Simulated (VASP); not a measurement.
Ir: relaxation of cell and atoms with PBE

Crystal: Ir.

```xyz
2
Lattice="2.7100 0.0000 0.0000 -1.3550 2.3469 0.0000 0.0000 0.0000 4.4254" Properties=species:S:1:pos:R:3 pbc="T T T"
Ir    0.0000    1.5646    1.1064
Ir    1.3550    0.7823    3.3191
```

This isn't the form of Ir at room conditions, which is fcc.

```json
{"Program": "VASP 6.6.1", "Task": "relaxation of cell and atoms", "Functional": "PBE", "Potentials or basis": "VASP PAW PBE potentials, release 64 (Ir)", "Cutoff": "500 eV", "k mesh": "9 × 9 × 5", "Occupations": "methfessel-paxton, width 0.1 eV", "Spin": "no spin polarisation", "Dipole correction": "no", "Further INCAR settings": "ALGO = Normal; EDIFF = 1e-07; IBRION = 2; EDIFFG = -0.02; NSW = 50; ISIF = 3"}
```

```
Relaxed volume                        : 14.58 Å³/atom
Relaxed cell                          : a = 2.749 Å, b = 2.749 Å, c = 4.455 Å, α = 90.00°, β = 90.00°, γ = 120.00°
Space group after relaxing (to 0.1 Å) : P6_3/mmc (No. 194)
Energy gained by relaxing             : 21.2 meV/atom
Ionic steps                           : 9
Pressure after relaxing               : 0.0 GPa
Band gap on the k mesh                : zero (bands 9 and 10 overlap by 2.94 eV)
```

The path:
| step | energy change (eV) | largest force (eV/Å) | pressure (GPa) | volume (Å³) |
| --- | --- | --- | --- | --- |
| 1 | 0.0000 | 0.0000 | 13.38 | 28.15 |
| 2 | 0.4250 | 0.0000 | -32.07 | 33.21 |
| 3 | -0.0417 | 0.0000 | -0.89 | 29.23 |
| 4 | -0.0419 | 0.0000 | -0.19 | 29.17 |
| 5 | -0.0419 | 0.0000 | 0.05 | 29.15 |
| 6 | -0.0419 | 0.0000 | 0.38 | 29.13 |
| 7 | -0.0424 | 0.0000 | 0.22 | 29.14 |
| 8 | -0.0423 | 0.0000 | -0.54 | 29.20 |
| 9 | -0.0424 | 0.0000 | 0.02 | 29.15 |

Final structure:
```yaml
crystal:
  lattice:
    - [2.74903, 0.00000, 0.00000]
    - [-1.37451, 2.38073, 0.00000]
    - [0.00000, 0.00000, 4.45452]
  atoms:
    - { symbol: Ir, position: [0.33333, 0.66667, 0.25000] }
    - { symbol: Ir, position: [0.66667, 0.33333, 0.75000] }
```

Levels at points of the mesh, in eV from the Fermi level:
```
           k point  band 5  band 6  band 7  band 8  band 9  band 10  band 11  band 12  band 13
(0.00, 0.00, 0.00)   -3.60   -2.97   -2.97   -2.23   -2.23    -0.68     0.31     0.31     6.88
```

It took 74 s on 1 thread of Intel(R) Xeon(R) Processor (Emerald Rapids) (shared host), peak memory 0.15 GiB.

Caveat: spin-orbit coupling is left out, which moves the levels of the heavy elements.
